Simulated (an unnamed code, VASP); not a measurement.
**SnO2 in VASP and in the unnamed code**

```xyz
12
Lattice="4.9067 0.0000 0.0000 0.0000 5.7842 0.0000 0.0000 0.0000 5.4286" Properties=species:S:1:pos:R:3 pbc="T T T"
Sn    2.4533    3.8600    4.0714
Sn    0.0000    4.8162    1.3571
Sn    2.4533    1.9242    1.3571
Sn    0.0000    0.9679    4.0714
O     3.5864    3.4995    0.4218
O     1.1331    5.1767    5.0068
O     3.7736    5.1767    3.1360
O     1.3203    3.4995    2.2925
O     3.5864    2.2847    3.1360
O     1.1331    0.6074    2.2925
O     3.7736    0.6074    0.4218
O     1.3203    2.2847    5.0068
```

Change from the starting cell: volume 12.839 Å^3 an atom, stretch along b over the lengths across it, relative to the relaxed cell 0.9736.

Alike in both runs: task single point; functional LDA; k mesh 6 × 6 × 6; occupations gaussian, width 0.05 eV; no spin polarisation.

|  | VASP | unnamed code |
| --- | --- | --- |
| version | VASP 6.6.1 | unnamed code |
| potentials or method | VASP PAW LDA potentials, release 64 (Sn_d, O) | scalar-relativistic, plane waves, PAW |
| plane-wave cutoff (eV) | 520 | 520 |
| valence electrons in the cell | 104 | 104 |

```csv
,VASP,unnamed code,unnamed code less VASP
gap on the k mesh at the Fermi level (eV),0.43,0.42,-0.019
least direct gap on the mesh (eV),0.45,0.43,-0.020
pressure (GPa),-16.5,-17.4,-0.87
"traceless stress, the component that is largest in VASP (GPa)",3.13,3.16,+0.028
rms of the force components (eV/Å),0.161,0.169,+0.0072
```

The unnamed code warns that its potentials were made for another functional, while VASP's fit it. LDA's correlation is that of Perdew and Zunger in VASP and of Perdew and Wang (1992) in the unnamed code. Atom by atom the forces differ by 0.008 eV/Å (rms over components).

Run times:

- unnamed code: 24 s of wall time on 4 threads of an Arm Neoverse N1, started by `dft run input.yaml --threads 4 --pin off --max-ram 8192MiB --backend cpu --events-out ev --progress --plain --runs-dir out`.

Each time is that of a single run on a host shared with other jobs, which can slow it. A time includes anything else that the run computed. The unnamed code was a development build. These times show the scale of the cost.
